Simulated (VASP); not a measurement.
# B16As15 (a cell with a defect) in VASP: notebook, part 2 of 3

VASP 6.6.1.

### Step 3. Single point, r2SCAN

File POSCAR:

```
B16As15
1.0
   -4.8093417967      4.8093417967     -4.8093417967
    4.8093417967      4.8093417967      4.8093417967
    4.8093417967     -4.8093417967     -4.8093417967
B As
16 15
Direct
    0.0008112728      0.0005124035      0.7506878752
   -0.0007958415      0.2505542218      0.5001318004
    0.0007934128      0.5010957821      0.2500676961
    0.0218040917      0.7726071078      0.0221738384
    0.2508106515      0.0016200444      0.5017453639
    0.2508097907      0.2521695025      0.2512010952
    0.2497333151      0.5011068977      0.0011981773
    0.2497442751      0.7516139716      0.7506707219
    0.5013274466      0.0015891460      0.2511609288
    0.4997387816      0.2505438470     -0.0004674312
    0.4786376215      0.5011416289      0.7507279885
    0.4997355758      0.7499587095      0.5001458576
    0.7503107300      0.0005281420      0.0012277586
    0.7503014164      0.2292806650      0.7506814675
    0.7502815814      0.5010744987      0.4788231022
    0.7503005974      0.7516247914      0.2500947655
   -0.0019860074     -0.0002650823     -0.0015851751
    0.0012424559      0.2533400663      0.7506778472
    0.0012375960      0.5010923754      0.5029148616
   -0.0019968620      0.7488214107      0.2492920548
    0.2502628126      0.0010727926      0.7506528527
    0.2516574714      0.2501728062      0.4997538640
    0.2502553850      0.5010734072      0.2506436552
    0.2489045503      0.7488005844     -0.0016324330
    0.4993178303      0.0023889708      0.4997034735
    0.4993240612      0.2501198585      0.2519450913
    0.5025581026      0.5011025596      0.0016105181
    0.5025611724      0.7520363772      0.7507066249
    0.7502914455      0.0010636287      0.2506450176
    0.7502778912      0.2533156918      0.0016066949
    0.7502955511      0.7520375672      0.5029182441
```

File INCAR.step1:

```
SYSTEM = B16As15
ALGO = Normal ; EDIFF = 1E-5
ENCUT = 460 ; GGA = PE
GGA_COMPAT = .False. ; ISMEAR = -1
LASPH = .True. ; LCHARG = .False.
LREAL = Auto ; LWAVE = .True.
NBANDS = 82 ; NELECT = 122.0
NELM = 120 ; PREC = Accurate
SIGMA = 0.01
```

File INCAR.step2:

```
SYSTEM = B16As15
ALGO = Normal ; EDIFF = 1E-6
ENCUT = 460 ; GGA_COMPAT = .False.
ISIF = 2 ; ISMEAR = -1
ISTART = 1 ; LASPH = .True.
LCHARG = .True. ; LELF = .True.
LMIXTAU = .True. ; LREAL = Auto
LVHAR = .True. ; LWAVE = .False.
METAGGA = R2SCAN ; NBANDS = 82
NELECT = 122.0 ; NELM = 120
PREC = Accurate ; SIGMA = 0.01
```

File KPOINTS:

```
Automatic mesh
0
Gamma
  1 1 1
  0.25 0.25 0.25
```

Potentials or basis: VASP PAW PBE potentials, release 64 (B, As).

The run is started by

```
> cat potpaw_PBE.64/B/POTCAR potpaw_PBE.64/As/POTCAR > POTCAR
> cp INCAR.step1 INCAR
> mpirun -np 1 vasp_std > vasp.out
> cp INCAR.step2 INCAR
> mpirun -np 1 vasp_std > vasp.out
```

OUTCAR:

```text
SYSTEM = B16As15
   EDIFF = 1E-6
   ENCUT = 460
   ISIF = 2
   ISMEAR = -1
   ISTART = 1
   LASPH = .True.
   LREAL = Auto
   METAGGA = R2SCAN
   NELECT = 122.0
   NELM = 120
   PREC = Accurate

 ion  position               nearest neighbor table
   1  0.001  0.001  0.751-  17 2.07  31 2.07  21 2.08  18 2.10
   2  0.999  0.251  0.500-  19 2.07  18 2.07  29 2.08  22 2.11
   3  0.001  0.501  0.250-  20 2.07  30 2.07  23 2.08  19 2.11
   4  0.022  0.773  0.022-  24 2.03  17 2.03  20 2.03
   5  0.251  0.002  0.502-  25 2.07  22 2.07  21 2.08  20 2.10
   6  0.251  0.252  0.251-  22 2.07  26 2.07  23 2.08  17 2.10
   7  0.250  0.501  0.001-  24 2.07  18 2.07  23 2.08  27 2.10
   8  0.250  0.752  0.751-  24 2.07  19 2.07  21 2.08  28 2.10
   9  0.501  0.002  0.251-  26 2.07  25 2.07  29 2.08  24 2.10
  10  0.500  0.251  1.000-  30 2.07  27 2.07  21 2.08  26 2.10
  11  0.479  0.501  0.751-  27 2.03  28 2.03  22 2.03
  12  0.500  0.750  0.500-  28 2.07  31 2.07  23 2.08  25 2.11
  13  0.750  0.001  0.001-  17 2.07  28 2.07  29 2.08  30 2.10
  14  0.750  0.229  0.751-  30 2.03  18 2.03  25 2.03
  15  0.750  0.501  0.479-  19 2.03  31 2.03  26 2.03
  16  0.750  0.752  0.250-  20 2.07  27 2.07  29 2.08  31 2.10
  17  0.998  1.000  0.998-   4 2.03  13 2.07   1 2.07   6 2.10
  18  0.001  0.253  0.751-  14 2.03   7 2.07   2 2.07   1 2.10
  19  0.001  0.501  0.503-  15 2.03   8 2.07   2 2.07   3 2.11
  20  0.998  0.749  0.249-   4 2.03  16 2.07   3 2.07   5 2.10
  21  0.250  0.001  0.751-   5 2.08  10 2.08   1 2.08   8 2.08
[... 8 lines left out ...]
  30  0.750  0.253  0.002-  14 2.03   3 2.07  10 2.07  13 2.10
  31  0.750  0.752  0.503-  15 2.03   1 2.07  12 2.07  16 2.10

  LATTYP: Found a body centered cubic cell.
 ALAT       =     9.6186835934

  Lattice vectors:

 A1 = (  -4.8093417967,   4.8093417967,  -4.8093417967)
 A2 = (   4.8093417967,   4.8093417967,   4.8093417967)
 A3 = (   4.8093417967,  -4.8093417967,  -4.8093417967)

Analysis of symmetry for initial positions (statically):
=====================================================================
 Subroutine PRICEL returns:
 Original cell was already a primitive cell.

 Routine SETGRP: Setting up the symmetry group for a
 body centered cubic supercell.

 Subroutine GETGRP returns: Found  1 space group operations
 (whereof  1 operations were pure point group operations)
 out of a pool of 48 trial point group operations.

The static configuration has the point symmetry C_1 .

Analysis of symmetry for dynamics (positions and initial velocities):
=====================================================================
 Subroutine PRICEL returns:
 Original cell was already a primitive cell.

 Routine SETGRP: Setting up the symmetry group for a
 body centered cubic supercell.

 Subroutine GETGRP returns: Found  1 space group operations
 (whereof  1 operations were pure point group operations)
 out of a pool of 48 trial point group operations.

The dynamic configuration has the point symmetry C_1 .

 Subroutine INISYM returns: Found  1 space group operations
 (whereof  1 operations are pure point group operations),
 and found     1 'primitive' translations

----------------------------------------------------------------------------------------

                                     Primitive cell

  volume of cell :     444.9558

  direct lattice vectors                    reciprocal lattice vectors
[... 94 lines left out ...]

 Subroutine IBZKPT returns following result:
 ===========================================

 Found      1 irreducible k-points:

 Following reciprocal coordinates:
            Coordinates               Weight
  0.250000  0.250000  0.250000      2.000000
   k-points           NKPTS =      1   k-points in BZ     NKDIM =      1   number of bands    NBANDS=     82
   number of dos      NEDOS =    301   number of ions     NIONS =     31
   total plane-waves  NPLWV = 216000
   dimension x,y,z NGX =    60 NGY =   60 NGZ =   60
   dimension x,y,z NGXF=   120 NGYF=  120 NGZF=  120
   ions per type =              16  15
   NGX,Y,Z   is equivalent  to a cutoff of  11.97, 11.97, 11.97 a.u.
   NGXF,Y,Z  is equivalent  to a cutoff of  23.95, 23.95, 23.95 a.u.
 SYSTEM =  B16As15
   PREC   = accura    normal or accurate (medium, high low for compatibility)
   ISTART =      1    job   : 0-new  1-cont  2-samecut
   ICHARG =      0    charge: 1-file 2-atom 10-const
   ISPIN  =      1    spin polarized calculation?
   LNONCOLLINEAR =      F non collinear calculations
   LSORBIT =      F    spin-orbit coupling
   LASPH  =      T    aspherical Exc in radial PAW
   ENCUT  =  460.0 eV  33.81 Ry    5.81 a.u.  14.57 14.57 14.57*2*pi/ulx,y,z
   NELM   =    120;   NELMIN=  2; NELMDL=  0     # of ELM steps
   EDIFF  = 0.1E-05   stopping-criterion for ELM
   LREAL  =      T    real-space projection
   EDIFFG = 0.1E-04   stopping-criterion for IOM
   NSW    =      0    number of steps for IOM
[... 5 lines left out ...]
   TEBEG  =    0.0;   TEEND  =   0.0 temperature during run
   PSTRESS=    0.0 pullay stress
   NELECT =     122.0000    total number of electrons
   NUPDOWN=      -1.0000    fix difference up-down
   EMIN   =  10.00;   EMAX   =-10.00  energy-range for DOS
   EFERMI =   0.00;   METHOD = LEGACY
   ISMEAR =    -1;   SIGMA  =   0.01  broadening in eV -4-tet -1-fermi 0-gaus
   EFERMI_NEDOS =   21; number of points for ismear=-14 and -15
   IALGO  =     38    algorithm
   IMIX   =      4    mixing-type and parameters
     AMIX     =   0.40;   BMIX     =  1.00
     AMIX_MAG =   1.60;   BMIX_MAG =  1.00
  volume/ion in A,a.u.               =      14.35        96.86
  Fermi-wavevector in a.u.,A,eV,Ry     =   1.063545  2.009808 15.389925  1.131128
  Thomas-Fermi vector in A             =   2.199033
   LORBIT       =      0    0 simple, 1 ext, 2 COOP (PROOUT), +10 PAW based schemes
   METAGGA = R2SCAN    functional components
   LHFCALC =     F    Hartree Fock is set to
   AEXX    =    0.0000 exact exchange contribution
   IVDW    =     0    specifies the selected vdW correction
   LEPSILON=     F    determine dielectric tensor
   LRPA    =     F    only Hartree local field effects (RPA)
 non-spin polarized calculation
  energy-cutoff  :      460.00
  volume of cell :      444.96
 maximum number of plane-waves:      9976
 NGX is ok and might be reduce to    60
   NGX = 29   NGY = 29   NGZ = 29

 number of electron     122.0000011 magnetization

 Free energy of the ion-electron system (eV)
  ---------------------------------------------------
  ext. energy  EPLUGINS =         0.00000000
  ---------------------------------------------------
  free energy    TOTEN  =      -340.21721391 eV

  energy without entropy =     -340.21721391  energy(sigma->0) =     -340.21721391

 E-fermi :   4.7325     XC(G=0): -10.7723

 val. band max:        4.4474965414   @ k =   0.2500   0.2500   0.2500
 cond. band min:       6.5624089804   @ k =   0.2500   0.2500   0.2500
 fundamental gap:      2.1149124390
 Fermi energy:         4.7324899816

 k-point     1 :       0.2500    0.2500    0.2500
  band No.  band energies     occupation
      1      -9.6001      2.00000
      2      -9.5999      2.00000
      3      -9.5996      2.00000
      4      -9.2068      2.00000
      5      -7.2870      2.00000
      6      -7.2870      2.00000
[... 65 lines left out ...]
     72       8.3270      0.00000
     73       8.3271      0.00000
 [bands above 73 left out]

------------------------ aborting loop because EDIFF is reached ----------------------------------------

  FORCE on cell =-STRESS in cart. coord.  units (eV):
  Direction    XX          YY          ZZ          XY          YZ          ZX
  --------------------------------------------------------------------------------------
  -------------------------------------------------------------------------------------
  Total      -16.1380108    -16.1364826    -16.1289958     -0.0081333      0.0184456      0.0048348
  in kB      -58.1090349    -58.1035324    -58.0765743     -0.0292862      0.0664181      0.0174089
  external PRESSURE =     -58.0963805 kB  Pullay stress =       0.0000000 kB

 VOLUME and BASIS-vectors are now :
 -----------------------------------------------------------------------------
  energy-cutoff  :      460.00
  volume of cell :      444.96
      direct lattice vectors                 reciprocal lattice vectors
    -4.809341797  4.809341797 -4.809341797     0.000000000  0.103964330 -0.103964330
     4.809341797  4.809341797  4.809341797     0.103964330  0.103964330  0.000000000
     4.809341797 -4.809341797 -4.809341797     0.103964330  0.000000000 -0.103964330

 POSITION                                       TOTAL-FORCE (eV/Angst)
 -----------------------------------------------------------------------------------
      3.60888     -3.60395     -3.61175        -0.006923     -0.004313     -0.007796
     -1.19521      3.60521     -6.00582         0.007717     -0.007563      0.007981
      3.60879      1.21110      1.20346        -0.006649      0.007251      0.004306
      3.71751      3.71395      3.50423         0.031874      0.029580     -0.030317
      1.21462     -1.19904     -3.61151         0.007838      0.010165     -0.007266
      1.21465      1.21089     -1.20157         0.006713      0.008670     -0.010380
[... 23 lines left out ...]
     -2.38233      4.81890     -2.39779        -0.013718      0.004529      0.003779
      2.42708      4.80653     -2.41033        -0.015632     -0.005128     -0.000940
 -----------------------------------------------------------------------------------
    total drift:                                0.003007     -0.001693      0.000952

  FREE ENERGIE OF THE ION-ELECTRON SYSTEM (eV)
  ---------------------------------------------------
  free  energy   TOTEN  =      -340.2172139127 eV

  energy  without entropy=     -340.2172139127  energy(sigma->0) =     -340.21721391
```

Run time: 6.2 min. Hardware: 1 thread of Intel Xeon (Emerald Rapids), shared host; peak memory 0.53 GiB.

Results:

- Free energy: -340.2172 eV
- Largest force: 0.053 eV/Å

Forces in eV/Å, atoms in the order of the input:
```
B   -0.007 -0.004 -0.008
B    0.008 -0.008  0.008
B   -0.007  0.007  0.004
B    0.032  0.030 -0.030
B    0.008  0.010 -0.007
B    0.007  0.009 -0.010
B    0.008 -0.009  0.006
B    0.009 -0.007  0.010
B    0.011  0.010 -0.010
B   -0.006  0.007  0.008
B    0.024 -0.030  0.030
B   -0.007 -0.005 -0.005
B   -0.006 -0.007 -0.006
B   -0.028 -0.028 -0.025
B   -0.025  0.027  0.026
B   -0.005  0.006  0.008
As  -0.006 -0.002 -0.018
As   0.002 -0.016  0.003
As   0.000 -0.003  0.018
As  -0.006  0.017  0.001
As  -0.004 -0.001 -0.001
As   0.019  0.000 -0.001
As  -0.002  0.000 -0.001
As   0.017 -0.004  0.001
As   0.001  0.001 -0.020
As   0.001  0.018 -0.001
As  -0.004  0.000  0.017
As  -0.006 -0.016  0.000
As   0.002 -0.002  0.000
As  -0.014  0.005  0.004
As  -0.016 -0.005 -0.001
```

Levels at points of the mesh, in eV from the Fermi level:
| k point | band 58 | band 59 | band 60 | band 61 | band 62 | band 63 | band 64 | band 65 |
| --- | --- | --- | --- | --- | --- | --- | --- | --- |
| (0.25, 0.25, 0.25) | -0.62 | -0.62 | -0.62 | -0.28 | 1.83 | 1.83 | 1.83 | 3.25 |

Caveat: the k points lie up to 0.92 Å⁻¹ apart, too coarse for converged energies, forces and pressures; the cell carries a net charge on a neutralising background, which shifts energy and pressure; the cell is charged against a uniform background, so pressure and absolute levels hang on convention; the PAW data sets were made with another functional, which shifts forces and pressure a little.

(Continued in part 3 of 3.)
